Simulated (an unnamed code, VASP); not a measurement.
## Two plane-wave programs on FePb2O4

Contents of INCAR:

```
  PREC = Accurate
  ENCUT = 700
  EDIFF = 1E-7
  ISMEAR = 0
  SIGMA = 0.15
  LREAL = F
  LASPH = T
  NELM = 200
  ALGO = Normal
  ISIF = 3
  LWAVE = F
  LCHARG = F
  ISPIN = 2
  MAGMOM = 4 0 0 0 0 0 0
  LORBIT = 11
  LMAXMIX = 4
  GGA = PE
  IBRION = 2
  NSW = 36
  EDIFFG = -0.08
  GGA_COMPAT = F
  NELMIN = 4
```

KPOINTS

```
regular mesh
0
Gamma
  3 3 3
```

POSCAR

```
FePb2O4
1.0
    5.3002816000      0.0000000000      0.0000000000
   -2.6501408000      4.5901785100      0.0000000000
    0.0000000000      0.0000000000      4.8088465300
Fe Pb O
1 2 4
Direct
    0.0000000000      0.0000000000      0.0000000000
    0.3333333300      0.6666666700      0.0000000000
    0.6666666700      0.3333333300      0.0000000000
    0.3333333300      0.6666666700      0.6282876200
    0.6666666700      0.3333333300      0.6282876200
    0.6666666700      0.3333333300      0.3717123800
    0.3333333300      0.6666666700      0.3717123800
```

Input for the unnamed code:

```yaml
crystal:
  lattice:
    - [5.3002816, 0.0, 0.0]
    - [-2.6501408, 4.59017851, 0.0]
    - [0.0, 0.0, 4.80884653]
  atoms:
    - { symbol: Fe, position: [0.0, 0.0, 0.0], spin: 4.0 }
    - { symbol: Pb, position: [0.33333333, 0.66666667, 0.0] }
    - { symbol: Pb, position: [0.66666667, 0.33333333, 0.0] }
    - { symbol: O, position: [0.33333333, 0.66666667, 0.62828762] }
    - { symbol: O, position: [0.66666667, 0.33333333, 0.62828762] }
    - { symbol: O, position: [0.66666667, 0.33333333, 0.37171238] }
    - { symbol: O, position: [0.33333333, 0.66666667, 0.37171238] }
basis:
  ecutwfc: 420
kpoints:
  mp_grid: { grid: [3, 3, 3] }
hamiltonian:
  xc: pbe
scf:
  occupations: { method: gaussian, width: 0.15 }
  lower_state_search: "off"
output:
  forces: true
  stress: true
  eigenvalues: true
  populations: true
magnetization:
  spin_polarized: true
relax:
  adjacent_minimum: "off"
  f_tol: 0.08
  max_steps: 16
  cell: { stress_tol: 0.8 }
```

Alike in both runs: task relaxation of cell and atoms; functional PBE; k mesh 3 × 3 × 3; occupations gaussian, width 0.15 eV; collinear spin.

|  | VASP | unnamed code |
| --- | --- | --- |
| version | VASP 6.6.1 | unnamed code |
| potentials or method | VASP PAW PBE potentials, release 64 (Fe_sv, Pb_d, O) | scalar-relativistic, plane waves, PAW |
| plane-wave cutoff (eV) | 700 | 420 |
| valence electrons in the cell | 68 | 68 |

|  | VASP | unnamed code | unnamed code less VASP |
| --- | --- | --- | --- |
| gap on the k mesh at the Fermi level, each at its own relaxed structure (eV) | none | none | - |
| net moment per atom (μB) | 0.39 | 0.75 | +0.359 |
| size of the moment on the site where the two differ most (μB) | 0.03 | 0.36 | +0.334 |
| relaxed volume (Å³/atom) | 21.62 | 22.78 | +1.161 |
| relaxed length of the cell vector where the two differ most in proportion (Å) | 5.266 | 5.445 | +0.1785 |

The net moments are unlike, so the other rows may belong to different states. Site moments also hang on the region over which each program counts them. A gap of «none» marks a metal or a gap that the smearing closes.

The k mesh is coarse, so the values compare programs but aren't converged. Spin-orbit coupling is off throughout. Noted on VASP's run: the standard files for N, O and F lose accuracy on very short bonds; the volume moved by over 15 %.

Cost of the runs:

- unnamed code: 127 s of wall time on 1 thread of an Intel Xeon Platinum 8259CL (Skylake/Cascade Lake), started by `dft run input.yaml --threads 1 --pin off --max-ram 2560MiB --backend cpu --events-out ev --progress --plain --runs-dir out`.

Each run was timed once on a shared host, so it is rough. The unnamed code's time covers its whole relaxation, of 16 steps. The unnamed code was a development build.
